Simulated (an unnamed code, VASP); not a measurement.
## Two plane-wave programs on ScGa5S

INCAR

```
SYSTEM = ScGa5S
PREC = Accurate
ENCUT = 600
EDIFF = 1E-7
ISMEAR = 0
SIGMA = 0.2
LREAL = .FALSE.
LASPH = .TRUE.
NELM = 80
ALGO = Normal
ISIF = 3
LWAVE = .FALSE.
LCHARG = .FALSE.
GGA = PE
IBRION = 2
NSW = 36
EDIFFG = -0.08
```

KPOINTS

```
Automatic mesh
0
G
  3 3 3
  0 0 0
```

POSCAR

```
ScGa5S
1.0
    0.0000000000      4.2731100800      4.2731100800
    4.2731100800      0.0000000000      4.2731100800
    4.2731100800      4.2731100800      0.0000000000
Sc Ga S
1 5 1
Direct
    0.5000000000      0.5000000000      0.5000000000
    0.6556789900      0.6556789900      0.6556789900
    0.6556789900      0.6556789900      0.0329630300
    0.6556789900      0.0329630300      0.6556789900
    0.0329630300      0.6556789900      0.6556789900
    0.0000000000      0.0000000000      0.0000000000
    0.2500000000      0.2500000000      0.2500000000
```

Input for the unnamed code:

```yaml
crystal:
  lattice:
    - [0.0, 4.27311008, 4.27311008]
    - [4.27311008, 0.0, 4.27311008]
    - [4.27311008, 4.27311008, 0.0]
  atoms:
    - { symbol: Sc, position: [0.5, 0.5, 0.5] }
    - { symbol: Ga, position: [0.65567899, 0.65567899, 0.65567899] }
    - { symbol: Ga, position: [0.65567899, 0.65567899, 0.03296303] }
    - { symbol: Ga, position: [0.65567899, 0.03296303, 0.65567899] }
    - { symbol: Ga, position: [0.03296303, 0.65567899, 0.65567899] }
    - { symbol: Ga, position: [0.0, 0.0, 0.0] }
    - { symbol: S, position: [0.25, 0.25, 0.25] }
basis:
  ecutwfc: 420
kpoints:
  mp_grid: { grid: [3, 3, 3] }
hamiltonian:
  xc: pbe
scf:
  occupations: { method: gaussian, width: 0.2 }
  lower_state_search: "off"
output:
  forces: true
  stress: true
  eigenvalues: true
relax:
  adjacent_minimum: "off"
  f_tol: 0.08
  max_steps: 16
  cell: { stress_tol: 0.8 }
```

Alike in both runs: task relaxation of cell and atoms; functional PBE; k mesh 3 × 3 × 3; occupations gaussian, width 0.2 eV; no spin polarisation.

|  | VASP | unnamed code |
| --- | --- | --- |
| version | VASP 6.6.1 | unnamed code |
| potentials or method | VASP PAW PBE potentials, release 64 (Sc_sv, Ga_d, S), cutoff 600 eV | scalar-relativistic, plane waves, PAW |
| valence electrons in the cell | 82 | 82 |

```tsv
	VASP	unnamed code	unnamed code less VASP
gap on the k mesh at the Fermi level, each at its own relaxed structure (eV)	none	none	-
relaxed volume (Å³/atom)	32.27	31.82	-0.454
relaxed cell length with the largest relative difference (Å)	6.836	6.804	-0.0322
```

A gap of «none» marks a metal or a gap that the smearing closes.

The k mesh is coarse, so the values compare programs but aren't converged. Noted on VASP's run: the volume moved by over 15 %.

Run times:

- unnamed code: 34 s of wall time on 1 thread of an Arm Neoverse V1, started by `dft run input.yaml --threads 1 --pin off --max-ram 2560MiB --backend cpu --events-out ev --progress --plain --runs-dir out`.

Each run was timed once on a host shared with other jobs, which can slow it. The unnamed code's time covers its whole relaxation, of 7 steps. The unnamed code was a development build.
